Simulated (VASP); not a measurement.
# P (P4/nmm) in VASP: single point with PBEsol

Aim: the single point of P with PBEsol.

Program: VASP 6.6.1. These are calculated values, not measurements. Logs are shortened: lines on timing, memory, paths and dates and some standing lists are left out, and cuts for length are marked.

**1. The cell of the first run**

It takes space group P4/nmm (No. 129, tetragonal). Conventional cell: a = 3.847 Å, b = 3.847 Å, c = 5.516 Å, α = 90.00°, β = 90.00°, γ = 90.00°. Within 5.0 Å of P (site symmetry 4mm) lie 12 P at 3.84 to 3.90 Å.

**2. Single point, PBEsol**

File INCAR:

```
PREC     = Accurate       # precision mode
ENCUT    = 500            # plane-wave cutoff, eV
EDIFF    = 1E-6           # SCF threshold, eV
ISMEAR   = -1             # smearing method
SIGMA    = 0.1            # smearing width, eV
LREAL    = False          # projectors in reciprocal space
LASPH    = True           # aspherical terms in the spheres
NELM     = 120            # most SCF steps
ALGO     = Normal         # electronic algorithm
ISIF     = 2              # what is computed and relaxed
LWAVE    = False          # write WAVECAR
LCHARG   = False          # write CHGCAR
GGA      = PS             # functional
NBANDS   = 12             # bands
GGA_COMPAT= False
```

File KPOINTS:

```
Automatic mesh
0
Gamma
  6 6 4
```

File POSCAR:

```
P
1.0
    3.8469490000      0.0000000000      0.0000000000
    0.0000000000      3.8469490000      0.0000000000
    0.0000000000      0.0000000000      5.5159710000
P
2
Direct
    0.0000000000      0.5000000000      0.2462100000
    0.5000000000      0.0000000000      0.7537900000
```

Potentials or basis: VASP PAW PBE potentials, release 64 (P).

On the command line:

```console
$ cat potpaw_PBE.64/P/POTCAR > POTCAR
$ mpirun -np 1 vasp_std > vasp.out
```

OUTCAR:

```text
PREC = Accurate
   ENCUT = 500
   EDIFF = 1E-6
   ISMEAR = -1
   LREAL = False
   LASPH = True
   NELM = 120
   ISIF = 2
   GGA = PS

 ion  position               nearest neighbor table
   1  0.000  0.500  0.246-
   2  0.500  0.000  0.754-

  LATTYP: Found a simple tetragonal cell.
 ALAT       =     3.8469490000
 C/A-ratio  =     1.4338560246

  Lattice vectors:

 A1 = (   3.8469490000,   0.0000000000,   0.0000000000)
 A2 = (   0.0000000000,   3.8469490000,   0.0000000000)
 A3 = (   0.0000000000,   0.0000000000,   5.5159710000)

Analysis of symmetry for initial positions (statically):
=====================================================================
 Subroutine PRICEL returns:
 Original cell was already a primitive cell.

 Routine SETGRP: Setting up the symmetry group for a
 simple tetragonal supercell.

 Subroutine GETGRP returns: Found 16 space group operations
 (whereof  8 operations were pure point group operations)
 out of a pool of 16 trial point group operations.

The static configuration has the point symmetry D_2d.
 The point group associated with its full space group is D_4h.

Analysis of symmetry for dynamics (positions and initial velocities):
=====================================================================
 Subroutine PRICEL returns:
 Original cell was already a primitive cell.

 Routine SETGRP: Setting up the symmetry group for a
 simple tetragonal supercell.

 Subroutine GETGRP returns: Found 16 space group operations
 (whereof  8 operations were pure point group operations)
 out of a pool of 16 trial point group operations.

The dynamic configuration has the point symmetry D_2d.
 The point group associated with its full space group is D_4h.

 Subroutine INISYM returns: Found 16 space group operations
 (whereof  8 operations are pure point group operations),
 and found     1 'primitive' translations

----------------------------------------------------------------------------------------

                                     Primitive cell

  volume of cell :      81.6309

  direct lattice vectors                    reciprocal lattice vectors
     3.846949000  0.000000000  0.000000000     0.259946259  0.000000000  0.000000000
     0.000000000  3.846949000  0.000000000     0.000000000  0.259946259  0.000000000
     0.000000000  0.000000000  5.515971000     0.000000000  0.000000000  0.181291744

  length of vectors
[... 89 lines left out ...]
   ISYM   =      2    0-nonsym 1-usesym 2-fastsym
   POTIM  = 0.5000    time-step for ionic-motion
   TEBEG  =    0.0;   TEEND  =   0.0 temperature during run
   PSTRESS=    0.0 pullay stress
   NELECT =      10.0000    total number of electrons
   NUPDOWN=      -1.0000    fix difference up-down
   EMIN   =  10.00;   EMAX   =-10.00  energy-range for DOS
   EFERMI =   0.00;   METHOD = LEGACY
   ISMEAR =    -1;   SIGMA  =   0.10  broadening in eV -4-tet -1-fermi 0-gaus
   EFERMI_NEDOS =   21; number of points for ismear=-14 and -15
   IALGO  =     38    algorithm
   IMIX   =      4    mixing-type and parameters
     AMIX     =   0.40;   BMIX     =  1.00
     AMIX_MAG =   1.60;   BMIX_MAG =  1.00
  volume/ion in A,a.u.               =      40.82       275.44
  Fermi-wavevector in a.u.,A,eV,Ry     =   0.813061  1.536463  8.994383  0.661068
  Thomas-Fermi vector in A             =   1.922718
   LORBIT       =      0    0 simple, 1 ext, 2 COOP (PROOUT), +10 PAW based schemes
   GGA     = PS    functional components
   LHFCALC =     F    Hartree Fock is set to
   AEXX    =    0.0000 exact exchange contribution
   IVDW    =     0    specifies the selected vdW correction
   LEPSILON=     F    determine dielectric tensor
   LRPA    =     F    only Hartree local field effects (RPA)
 non-spin polarized calculation
  energy-cutoff  :      500.00
  volume of cell :       81.63
 maximum number of plane-waves:      2088
   NGX = 15   NGY = 15   NGZ = 21

 number of electron      10.0000001 magnetization

 Free energy of the ion-electron system (eV)
  ---------------------------------------------------
  ext. energy  EPLUGINS =         0.00000000
  ---------------------------------------------------
  free energy    TOTEN  =        -4.90824725 eV

  energy without entropy =       -4.78565312  energy(sigma->0) =       -4.84695019

 E-fermi :  -0.2137     XC(G=0):  -7.4829

 val. band max:       -0.2347192604   @ k =   0.5000   0.3333   0.0000
 cond. band min:      -0.1580391710   @ k =   0.3333   0.1667   0.5000
 fundamental gap:      0.0766800895
 Fermi energy:        -0.2137031758

 k-point     1 :       0.0000    0.0000    0.0000
  band No.  band energies     occupation
      1     -10.0370      2.00000
      2      -8.7074      2.00000
      3      -2.1880      2.00000
      4      -0.0551      0.33976
      5      -0.0551      0.33976
      6       1.1782      0.00000
      7       1.1858      0.00000
      8       1.1858      0.00000
      9       5.2918      0.00000
     10       5.9686      0.00000
     11       6.1827      0.00000
     12       9.3611      0.00000
[... 331 lines left out ...]
 k-point    24 :       0.5000    0.0000    0.5000
  band No.  band energies     occupation
      1      -9.0214      2.00000
      2      -9.0214      2.00000
      3      -2.5325      2.00000
      4      -2.5325      2.00000
      5       0.7396      0.00014
      6       0.7396      0.00014
      7       0.8008      0.00008
      8       0.8008      0.00008
      9       6.4183      0.00000
     10       6.4183      0.00000
     11       8.9411      0.00000
     12       8.9618      0.00000

 [... further k-points ...]

------------------------ aborting loop because EDIFF is reached ----------------------------------------

  FORCE on cell =-STRESS in cart. coord.  units (eV):
  Direction    XX          YY          ZZ          XY          YZ          ZX
  --------------------------------------------------------------------------------------
  -------------------------------------------------------------------------------------
  Total       -6.0782102     -6.0782102     -5.9087859      0.0000000      0.0000000      0.0000000
  in kB     -119.2975347   -119.2975347   -115.9722296      0.0000000      0.0000000      0.0000000
  external PRESSURE =    -118.1890997 kB  Pullay stress =       0.0000000 kB

 VOLUME and BASIS-vectors are now :
 -----------------------------------------------------------------------------
  energy-cutoff  :      500.00
  volume of cell :       81.63
      direct lattice vectors                 reciprocal lattice vectors
     3.846949000  0.000000000  0.000000000     0.259946259  0.000000000  0.000000000
     0.000000000  3.846949000  0.000000000     0.000000000  0.259946259  0.000000000
     0.000000000  0.000000000  5.515971000     0.000000000  0.000000000  0.181291744

 POSITION                                       TOTAL-FORCE (eV/Angst)
 -----------------------------------------------------------------------------------
      0.00000      1.92347      1.35809        -0.000000      0.000000     -0.145599
      1.92347      0.00000      4.15788         0.000000      0.000000      0.145599
 -----------------------------------------------------------------------------------
    total drift:                               -0.000000     -0.000000     -0.000000

  FREE ENERGIE OF THE ION-ELECTRON SYSTEM (eV)
  ---------------------------------------------------
  free  energy   TOTEN  =        -4.9082472502 eV

  energy  without entropy=       -4.7856531217  energy(sigma->0) =       -4.84695019
```

OSZICAR:

```text
N       E                     dE             d eps       ncg     rms          rms(c)
DAV:   1     0.270093945668E+02    0.27009E+02   -0.36091E+03   720   0.618E+02
DAV:   2    -0.351524511716E+01   -0.30525E+02   -0.29838E+02  1068   0.949E+01
DAV:   3    -0.496423091588E+01   -0.14490E+01   -0.14204E+01   920   0.204E+01
DAV:   4    -0.498349015506E+01   -0.19259E-01   -0.19238E-01   852   0.299E+00
DAV:   5    -0.498386946839E+01   -0.37931E-03   -0.37930E-03   904   0.415E-01    0.133E+00
DAV:   6    -0.492366970842E+01    0.60200E-01   -0.64403E-02   792   0.113E+00    0.676E-01
DAV:   7    -0.490687231110E+01    0.16797E-01   -0.74837E-02   796   0.124E+00    0.253E-01
DAV:   8    -0.490826792861E+01   -0.13956E-02   -0.22779E-03   856   0.252E-01    0.214E-02
DAV:   9    -0.490824716927E+01    0.20759E-04   -0.58153E-05   888   0.441E-02    0.719E-03
DAV:  10    -0.490824725016E+01   -0.80882E-07   -0.54347E-06   840   0.128E-02
   1 F= -.49082473E+01 E0= -.48469502E+01  d E =-.122594E+00
```

It took 24 s on 1 thread of AMD EPYC 7R43 (Zen 3), shared host; peak memory 0.14 GiB.

Results:

```yaml
Free_energy: -4.9082 eV
Pressure: -11.8 GPa
Largest_force: 0.146 eV/Å
Band_gap_on_the_k_mesh: zero (bands 5 and 6 overlap by 2.03 eV)
```

Forces on the atoms (eV/Å):
```
P    0.000  0.000 -0.146
P    0.000  0.000  0.146
```

Levels at points of the mesh, in eV from the Fermi level:
```csv
k point,band 3,band 4,band 5,band 6,band 7,band 8
"(0.00, 0.00, 0.00)",-1.97,0.16,0.16,1.39,1.40,1.40
"(0.50, 0.00, 0.00)",-1.43,-1.43,-0.37,-0.37,0.99,0.99
"(0.50, 0.50, 0.00)",-1.94,-1.94,0.07,0.07,0.12,0.12
"(0.00, 0.00, 0.50)",-0.54,-0.50,0.67,0.67,0.75,0.75
"(0.50, 0.00, 0.50)",-2.32,-2.32,0.95,0.95,1.01,1.01
"(0.50, 0.50, 0.50)",-1.18,-1.18,-1.08,-1.08,-0.22,-0.22
```

Caveat: the cell stands under tension; the PAW data sets were made with another functional, which shifts forces and pressure a little.

The gap in the log of VASP goes by the Fermi energy; the results here count the filled bands.